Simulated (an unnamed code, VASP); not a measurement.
## One calculation of CaV4Pd3O12, two programs

```
CELL_PARAMETERS angstrom
-3.70159 3.70159 3.70159
3.70159 -3.70159 3.70159
3.70159 3.70159 -3.70159
ATOMIC_POSITIONS crystal
Ca 0.00000 0.00000 0.00000
V 0.50000 0.50000 0.50000
V 0.00000 0.00000 0.50000
V 0.50000 0.00000 0.00000
V 0.00000 0.50000 0.00000
Pd 0.00000 0.50000 0.50000
Pd 0.50000 0.00000 0.50000
Pd 0.50000 0.50000 0.00000
O 0.47746 0.18420 0.29326
O 0.89094 0.18420 0.70674
O 0.52254 0.81580 0.70674
O 0.10906 0.81580 0.29326
O 0.29326 0.47746 0.18420
O 0.70674 0.89094 0.18420
O 0.70674 0.52254 0.81580
O 0.29326 0.10906 0.81580
O 0.18420 0.29326 0.47746
O 0.18420 0.70674 0.89094
O 0.81580 0.70674 0.52254
O 0.81580 0.29326 0.10906
```

Alike in both runs: functional PBE; k mesh 7 × 7 × 7; occupations fermi-dirac, width 0.05 eV; collinear spin.

The unnamed code relaxed the structure, and its values are those at the end. VASP's run is a single point on that final structure, the one shown.

```csv
,VASP,unnamed code
version,VASP 6.6.1,unnamed code
potentials or method,"VASP PAW PBE potentials, release 64 (Ca_sv, V_sv, Pd, O)","plane-wave PAW, scalar-relativistic"
plane-wave cutoff (eV),520,420
valence electrons in the cell,164,188
```

|  | VASP | unnamed code | unnamed code less VASP |
| --- | --- | --- | --- |
| pressure (GPa) | 3.6 | 4.1 | +0.50 |
| rms of the force components (eV/Å) | 0.077 | 0.003 | -0.0740 |
| net moment per atom (μB) | 0.00 | 0.20 | +0.199 |
| size of the moment on the site where the two differ most (μB) | 0.00 | 0.79 | +0.790 |

The net moments are unlike, so the other rows may belong to different states. Site moments also hang on the region over which each program counts them. VASP's potentials hold 164 valence electrons a cell and the unnamed code's 188, so a difference there can come from the potentials and not from the codes. The unnamed code's warnings: stress scf threshold loose.

How long it took:

- unnamed code: 241 s of wall time on 2 threads of an Intel Xeon at 2.5 GHz (Skylake/Cascade Lake), started by `dft run input.yaml --threads 2 --pin off --max-ram 5120MiB --backend cpu --events-out ev --progress --plain --runs-dir out`.

Each time is that of a single run on a host shared with other jobs, which can slow it. The unnamed code's time covers its whole relaxation, of 3 steps. The unnamed code was a development build.
